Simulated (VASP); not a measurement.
# W in VASP: single point with PBE

Aim: the single point of W with PBE.

Everything below comes from runs of VASP 6.6.1. Logs are shortened: lines on timing, memory, paths and dates and some standing lists are left out, and cuts for length are marked.

**1. The cell of the first run**

The cell holds a disordered packing, 10 atoms: a = 5.285 Å, b = 5.285 Å, c = 6.255 Å, α = 94.41°, β = 94.41°, γ = 92.93°.

**2. Single point, PBE**

The input, INCAR:

```
SYSTEM = W
PREC = Accurate ; ENCUT = 520
EDIFF = 1E-7 ; ISMEAR = 0
SIGMA = 0.1 ; LREAL = .False.
LASPH = .True. ; NELM = 80
ALGO = Normal ; ISIF = 2
LWAVE = .False. ; LCHARG = .False.
GGA = PE ; NBANDS = 81
ISYM = 0
```

The input, KPOINTS:

```
Automatic mesh
0
Gamma
  4 4 4
  0 0 0
```

The input, POSCAR:

```
W
1.0
    5.2776703629     -0.1393584480     -0.2336007461
   -0.1409870247      5.2777909854     -0.2304309953
   -0.2102712331     -0.2141017976      6.2480575717
W
10
Direct
    0.0489717099      0.6672287105      0.2827950552
    0.5689649868      0.5121761491      0.1472959151
    0.6475392814      0.2658144272      0.7393963611
    0.3486208136      0.9660616684      0.0110559999
    0.2161488068      0.4999673364      0.7827817405
    0.2947315662      0.2535974989      0.3748800267
    0.0611098698      0.0199926096      0.6472563410
    0.8025773234      0.7457896879      0.8749208614
    0.8147254272      0.0985438141      0.2393849851
    0.5150685091      0.7997142724      0.5111179858
```

Potentials or basis: VASP PAW PBE potentials, release 64 (W_sv).

On the command line:

```
$ cat potpaw_PBE.64/W_sv/POTCAR > POTCAR
$ mpirun -np 1 vasp_std > vasp.out
```

OUTCAR:

```text
SYSTEM = W
   PREC = Accurate
   ENCUT = 520
   EDIFF = 1E-7
   ISMEAR = 0
   LREAL = .False.
   LASPH = .True.
   NELM = 80
   ISIF = 2
   GGA = PE
   ISYM = 0

 ion  position               nearest neighbor table
   1  0.049  0.667  0.283-   9 2.67   6 2.68   2 2.68  10 2.78   7 2.83   8 2.84   4 2.91   2 3.07
                             9 3.18   6 3.29  10 3.34   5 3.38   5 3.38
   2  0.569  0.512  0.147-   6 2.53   8 2.54   9 2.68   1 2.68  10 2.68   5 2.83   3 2.84   4 2.88
                             1 3.07   4 3.09   9 3.29
   3  0.648  0.266  0.739-   5 2.67   7 2.68   8 2.68  10 2.78   6 2.83   2 2.84   4 2.91   8 3.07
                             5 3.17   7 3.29  10 3.34   9 3.38   9 3.38
   4  0.349  0.966  0.011-   7 2.68   6 2.68   5 2.78   9 2.78   8 2.88   2 2.88   1 2.91   3 2.91
                             8 3.09   2 3.09   5 3.34   9 3.34  10 3.38  10 3.38
   5  0.216  0.500  0.783-   3 2.67   8 2.68   7 2.68   4 2.78   2 2.83   6 2.84  10 2.91   7 3.07
                             3 3.17   8 3.29   4 3.34   1 3.38   1 3.38
   6  0.295  0.254  0.375-   2 2.53   7 2.54   1 2.68   9 2.68   4 2.68   3 2.83   5 2.84  10 2.88
                             9 3.07  10 3.09   1 3.29
   7  0.061  0.020  0.647-   8 2.53   6 2.54   3 2.68   5 2.68   4 2.68   1 2.83   9 2.84  10 2.88
                             5 3.07  10 3.09   3 3.29
   8  0.803  0.746  0.875-   7 2.53   2 2.54   5 2.68   3 2.68  10 2.68   9 2.83   1 2.84   4 2.88
                             3 3.07   4 3.09   5 3.29
   9  0.815  0.099  0.239-   1 2.67   2 2.68   6 2.68   4 2.78   8 2.83   7 2.84  10 2.91   6 3.07
                             1 3.18   2 3.29   4 3.34   3 3.38   3 3.38
  10  0.515  0.800  0.511-   8 2.68   2 2.68   3 2.78   1 2.78   7 2.88   6 2.88   9 2.91   5 2.91
                             7 3.09   6 3.09   3 3.34   1 3.34   4 3.38   4 3.38

IMPORTANT INFORMATION: All symmetrisations will be switched off!
NOSYMM: (Re-)initialisation of all symmetry stuff for point group C_1.

----------------------------------------------------------------------------------------

                                     Primitive cell

  volume of cell :     173.3800

  direct lattice vectors                    reciprocal lattice vectors
     5.277670363 -0.139358448 -0.233600746     0.189910096  0.005360181  0.006574884
    -0.140987025  5.277790985 -0.230430995     0.005310498  0.189906996  0.006686250
    -0.210271233 -0.214101798  6.248057572     0.007296163  0.007204255  0.160542153

  length of vectors
     5.284675444  5.284699941  6.255259946     0.190099461  0.190098854  0.160869258

  position of ions in fractional coordinates (direct lattice)
     0.048971710  0.667228710  0.282795055
     0.568964987  0.512176149  0.147295915
     0.647539281  0.265814427  0.739396361
     0.348620814  0.966061668  0.011056000
     0.216148807  0.499967336  0.782781740
     0.294731566  0.253597499  0.374880027
     0.061109870  0.019992610  0.647256341
     0.802577323  0.745789688  0.874920861
     0.814725427  0.098543814  0.239384985
     0.515068509  0.799714272  0.511117986

  ion indices of the primitive-cell ions
   primitive index   ion index
                 1           1
                 2           2
                 3           3
                 4           4
                 5           5
                 6           6
                 7           7
                 8           8
                 9           9
                10          10

----------------------------------------------------------------------------------------

 KPOINTS: Automatic mesh

Automatic generation of k-mesh.
 Grid dimensions read from file:
 generate k-points for:    4    4    4

 Generating k-lattice:

  Cartesian coordinates                     Fractional coordinates (reciprocal lattice)
     0.047477524  0.001340045  0.001643721     0.250000000 -0.000000000  0.000000000
     0.001327624  0.047476749  0.001671562     0.000000000  0.250000000 -0.000000000
     0.001824041  0.001801064  0.040135538     0.000000000 -0.000000000  0.250000000

  Length of vectors
     0.047524865  0.047524714  0.040217315

  Shift w.r.t. Gamma in fractional coordinates (k-lattice)
     0.000000000  0.000000000  0.000000000

 Subroutine IBZKPT returns following result:
 ===========================================

 Found     36 irreducible k-points:

 Following reciprocal coordinates:
            Coordinates               Weight
  0.000000  0.000000  0.000000      1.000000
  0.250000 -0.000000  0.000000      2.000000
  0.000000 -0.250000  0.000000      2.000000
  0.500000 -0.000000  0.000000      1.000000
 -0.000000  0.500000 -0.000000      1.000000
  0.250000  0.250000 -0.000000      2.000000
[... 16 lines left out ...]
  0.500000  0.500000  0.250000      2.000000
 -0.250000  0.500000  0.250000      2.000000
 [... further k-points ...]
   k-points           NKPTS =     36   k-points in BZ     NKDIM =     36   number of bands    NBANDS=     81
   number of dos      NEDOS =    301   number of ions     NIONS =     10
   total plane-waves  NPLWV =  76800
   dimension x,y,z NGX =    40 NGY =   40 NGZ =   48
   dimension x,y,z NGXF=    80 NGYF=   80 NGZF=   96
   ions per type =              10
   NGX,Y,Z   is equivalent  to a cutoff of  12.58, 12.58, 12.76 a.u.
   NGXF,Y,Z  is equivalent  to a cutoff of  25.17, 25.17, 25.51 a.u.
 SYSTEM =  W
   PREC   = accura    normal or accurate (medium, high low for compatibility)
   ISTART =      0    job   : 0-new  1-cont  2-samecut
   ICHARG =      2    charge: 1-file 2-atom 10-const
   ISPIN  =      1    spin polarized calculation?
   LNONCOLLINEAR =      F non collinear calculations
   LSORBIT =      F    spin-orbit coupling
   LASPH  =      T    aspherical Exc in radial PAW
   ENCUT  =  520.0 eV  38.22 Ry    6.18 a.u.   9.83  9.83 11.63*2*pi/ulx,y,z
   NELM   =     80;   NELMIN=  2; NELMDL= -5     # of ELM steps
   EDIFF  = 0.1E-06   stopping-criterion for ELM
   LREAL  =      F    real-space projection
   EDIFFG = 0.1E-05   stopping-criterion for IOM
   NSW    =      0    number of steps for IOM
   IBRION =     -1    ionic relax: 0-MD 1-quasi-New 2-CG
   NFREE  =      0    steps in history (QN), initial steepest desc. (CG)
   ISIF   =      2    stress and relaxation
   ISYM   =      0    0-nonsym 1-usesym 2-fastsym
   POTIM  = 0.5000    time-step for ionic-motion
   TEBEG  =    0.0;   TEEND  =   0.0 temperature during run
   PSTRESS=    0.0 pullay stress
   NELECT =     140.0000    total number of electrons
   NUPDOWN=      -1.0000    fix difference up-down
   EMIN   =  10.00;   EMAX   =-10.00  energy-range for DOS
   EFERMI =   0.00;   METHOD = LEGACY
   ISMEAR =     0;   SIGMA  =   0.10  broadening in eV -4-tet -1-fermi 0-gaus
   EFERMI_NEDOS =   21; number of points for ismear=-14 and -15
   IALGO  =     38    algorithm
   IMIX   =      4    mixing-type and parameters
     AMIX     =   0.40;   BMIX     =  1.00
     AMIX_MAG =   1.60;   BMIX_MAG =  1.00
  volume/ion in A,a.u.               =      17.34       117.00
  Fermi-wavevector in a.u.,A,eV,Ry     =   1.524466  2.880824 31.619912  2.323998
  Thomas-Fermi vector in A             =   2.632769
   LORBIT       =      0    0 simple, 1 ext, 2 COOP (PROOUT), +10 PAW based schemes
   GGA     = PE    functional components
   LHFCALC =     F    Hartree Fock is set to
   AEXX    =    0.0000 exact exchange contribution
   IVDW    =     0    specifies the selected vdW correction
   LEPSILON=     F    determine dielectric tensor
   LRPA    =     F    only Hartree local field effects (RPA)
 non-spin polarized calculation
 Gauss-broadening in eV      SIGMA  =   0.10
  energy-cutoff  :      520.00
  volume of cell :      173.38
 maximum number of plane-waves:      4692
   NGX = 19   NGY = 19   NGZ = 23

 number of electron     140.0000019 magnetization

 Free energy of the ion-electron system (eV)
  ---------------------------------------------------
  ext. energy  EPLUGINS =         0.00000000
  ---------------------------------------------------
  free energy    TOTEN  =      -123.27075591 eV

  energy without entropy =     -123.23359604  energy(sigma->0) =     -123.25217598

 E-fermi :   9.8221     XC(G=0): -13.0354

 val. band max:        9.8202289604   @ k =  -0.2500   0.2500   0.5000
 cond. band min:       9.8309260315   @ k =  -0.2500   0.0000   0.2500
 fundamental gap:      0.0106970711
 Fermi energy:         9.8221387843

 k-point     1 :       0.0000    0.0000    0.0000
  band No.  band energies     occupation
      1     -64.1020      2.00000
      2     -64.0664      2.00000
      3     -64.0427      2.00000
      4     -64.0241      2.00000
      5     -64.0239      2.00000
      6     -64.0169      2.00000
[... 73 lines left out ...]
     80      11.4088      0.00000
     81      11.9578      0.00000

 k-point     2 :       0.2500   -0.0000    0.0000
  band No.  band energies     occupation
      1     -64.0942      2.00000
      2     -64.0662      2.00000
      3     -64.0430      2.00000
      4     -64.0356      2.00000
      5     -64.0227      2.00000
      6     -64.0132      2.00000
[... 73 lines left out ...]
     80      11.8282      0.00000
     81      11.8777      0.00000
[... 1762 lines left out ...]
     80      12.2770      0.00000
     81      12.6537      0.00000

 k-point    24 :      -0.2500    0.5000    0.2500
  band No.  band energies     occupation
      1     -64.0752      2.00000
      2     -64.0672      2.00000
      3     -64.0474      2.00000
      4     -64.0463      2.00000
      5     -64.0216      2.00000
      6     -64.0141      2.00000
[... 73 lines left out ...]
     80      12.1908      0.00000
     81      12.3952      0.00000

 [... further k-points ...]

------------------------ aborting loop because EDIFF is reached ----------------------------------------

  FORCE on cell =-STRESS in cart. coord.  units (eV):
  Direction    XX          YY          ZZ          XY          YZ          ZX
  --------------------------------------------------------------------------------------
  -------------------------------------------------------------------------------------
  Total        0.5962754      0.5933347      0.5785060      0.0936155     -0.0761078     -0.0817530
  in kB        5.5100887      5.4829137      5.3458840      0.8650860     -0.7033003     -0.7554670
  external PRESSURE =       5.4462955 kB  Pullay stress =       0.0000000 kB

 VOLUME and BASIS-vectors are now :
 -----------------------------------------------------------------------------
  energy-cutoff  :      520.00
  volume of cell :      173.38
      direct lattice vectors                 reciprocal lattice vectors
     5.277670363 -0.139358448 -0.233600746     0.189910096  0.005360181  0.006574884
    -0.140987025  5.277790985 -0.230430995     0.005310498  0.189906996  0.006686250
    -0.210271233 -0.214101798  6.248057572     0.007296163  0.007204255  0.160542153

 POSITION                                       TOTAL-FORCE (eV/Angst)
 -----------------------------------------------------------------------------------
      0.10492      3.45412      1.60173         0.003925     -0.009176     -0.007326
      2.89963      2.59233      0.66938        -0.012992     -0.003729      0.002159
      3.22455      1.15437      4.40727         0.005274     -0.005501      0.005909
      1.70138      5.04772     -0.23497        -0.006931      0.009767      0.002135
      0.90568      2.44101      4.72516        -0.005262      0.005466     -0.005943
      1.44092      1.21710      2.21499         0.012901      0.003829     -0.002079
      0.18360     -0.04158      4.02521        -0.002120     -0.012173      0.004113
      3.94662      3.63695      5.10722         0.002288      0.012007     -0.004196
      4.23562      0.35530      1.28266        -0.004086      0.009266      0.007180
      2.49814      4.03951      2.88890         0.007003     -0.009755     -0.001953
 -----------------------------------------------------------------------------------
    total drift:                                0.000021     -0.000109     -0.000235

  FREE ENERGIE OF THE ION-ELECTRON SYSTEM (eV)
  ---------------------------------------------------
  free  energy   TOTEN  =      -123.2707559131 eV

  energy  without entropy=     -123.2335960432  energy(sigma->0) =     -123.25217598
```

Wall time 9.9 min (1 thread of Intel Xeon Platinum 8259CL at 2.50GHz (Skylake/Cascade Lake), shared host); peak memory 0.47 GiB.

Results:

```
Free energy            : -123.2708 eV
Pressure               : 0.5 GPa
Largest force          : 0.014 eV/Å
Band gap on the k mesh : zero (bands 70 and 71 overlap by 0.34 eV)
```

Forces on the atoms (eV/Å):
```
W    0.004 -0.009 -0.007
W   -0.013 -0.004  0.002
W    0.005 -0.006  0.006
W   -0.007  0.010  0.002
W   -0.005  0.005 -0.006
W    0.013  0.004 -0.002
W   -0.002 -0.012  0.004
W    0.002  0.012 -0.004
W   -0.004  0.009  0.007
W    0.007 -0.010 -0.002
```

Stress tensor (GPa, compression positive):
```
 0.55  0.09 -0.08
 0.09  0.55 -0.07
-0.08 -0.07  0.53
```

Caveat: spin-orbit coupling is left out, which moves the levels of the heavy elements.
